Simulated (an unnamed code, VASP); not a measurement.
# Two plane-wave programs on Be

```
Be
1.0
     2.29950    0.00000    0.00000
    -1.14975    1.99143    0.00000
     0.00000    0.00000    3.65491
Be
2
Direct
  0.33333 0.66667 0.25000
  0.66667 0.33333 0.75000
```

Change from the starting cell: strain +0.000 along x and y, +0.015 along z, atoms carried along.

Alike in both runs: task single point; functional PBEsol; k mesh 24 × 24 × 14; occupations gaussian, width 0.15 eV; no spin polarisation.

```csv
,VASP,unnamed code
version,VASP 6.6.1,unnamed code
potentials or method,"VASP PAW PBE potentials, release 64 (Be)","scalar-relativistic, plane waves, PAW"
plane-wave cutoff (eV),520,420
valence electrons in the cell,4,4
```

The unnamed code gave:

| Quantity | Value |
| --- | --- |
| gap on the k mesh at the Fermi level (eV) | none |
| pressure (GPa) | -7.4 |
| traceless stress, the component that is largest in VASP (GPa) | -2.62 |

**Question.** Estimate VASP's values.

**Answer.** gap on the k mesh at the Fermi level (eV): none; pressure (GPa): -7.1; traceless stress, the component that is largest in VASP (GPa): -2.58.

VASP's potentials were made for PBE, not for PBEsol. A gap of «none» marks a metal or a gap that the smearing closes.

How long it took:

- unnamed code: 3.5 s of wall time on 1 thread of an Arm Neoverse V1, started by `dft run input.yaml --threads 1 --pin off --max-ram 2560MiB --backend cpu --events-out ev --progress --plain --runs-dir out`.

Each run was timed once on a shared host, so it is rough. A run may also have computed things that aren't shown. The unnamed code was a development build. These times show the scale of the cost.
